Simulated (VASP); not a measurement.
Write the native input for VASP 6.6.1 that does the following.

```
Task                   : single point
Functional             : r2SCAN
Potentials or basis    : VASP PAW PBE potentials, release 64 (As)
Cutoff                 : 550 eV
k mesh                 : 9 × 9 × 9
Occupations            : fermi-dirac, width 0.05 eV
Spin                   : no spin polarisation
Dipole correction      : no
Further INCAR settings : ALGO = Normal; EDIFF = 1e-06; NBANDS = 8
```

Crystal: As.

```
As
1.0
     2.70368    0.00000    0.00000
     0.00000    2.70368    0.00000
     0.00000    0.00000    2.70368
As
1
Direct
  0.50000 0.50000 0.50000
```

This isn't the form of As at room conditions, which is rhombohedral.

These files were run (other wordings do the same):

POSCAR

```
As
1.0
    2.7036800000      0.0000000000      0.0000000000
    0.0000000000      2.7036800000      0.0000000000
    0.0000000000      0.0000000000      2.7036800000
As
1
Direct
    0.5000000000      0.5000000000      0.5000000000
```

INCAR.step1

```
ALGO = Normal
EDIFF = 1E-5
ENCUT = 550
GGA = PE
GGA_COMPAT = False
ISMEAR = -1
LASPH = True
LCHARG = False
LREAL = False
LWAVE = True
NBANDS = 8
NELM = 120
PREC = Accurate
SIGMA = 0.05
```

INCAR.step2

```
ALGO = Normal
EDIFF = 1E-6
ENCUT = 550
GGA_COMPAT = False
ISIF = 2
ISMEAR = -1
ISTART = 1
LASPH = True
LCHARG = True
LELF = True
LMIXTAU = True
LREAL = False
LVHAR = True
LWAVE = False
METAGGA = R2SCAN
NBANDS = 8
NELM = 120
PREC = Accurate
SIGMA = 0.05
```

KPOINTS

```
k-points
0
Gamma
  9 9 9
```

Potentials or basis: VASP PAW PBE potentials, release 64 (As).

The run is started by

```console
$ cat potpaw_PBE.64/As/POTCAR > POTCAR
$ cp INCAR.step1 INCAR
$ mpirun -np 1 vasp_std > vasp.out
$ cp INCAR.step2 INCAR
$ mpirun -np 1 vasp_std > vasp.out
```

Results of the run:

| Quantity | Value |
| --- | --- |
| Pressure | -0.4 GPa |
| Band gap on the k mesh | zero (an odd number of electrons rules out a gap without spin polarisation) |

Caveat: the PAW data sets were made with another functional, which shifts forces and pressure a little; an odd number of electrons without spin polarisation forces a metal; a magnetic or distorted state may lie lower.

Run time: 21 s on 1 thread of Intel Xeon 8481C (shared host), peak memory 0.14 GiB.
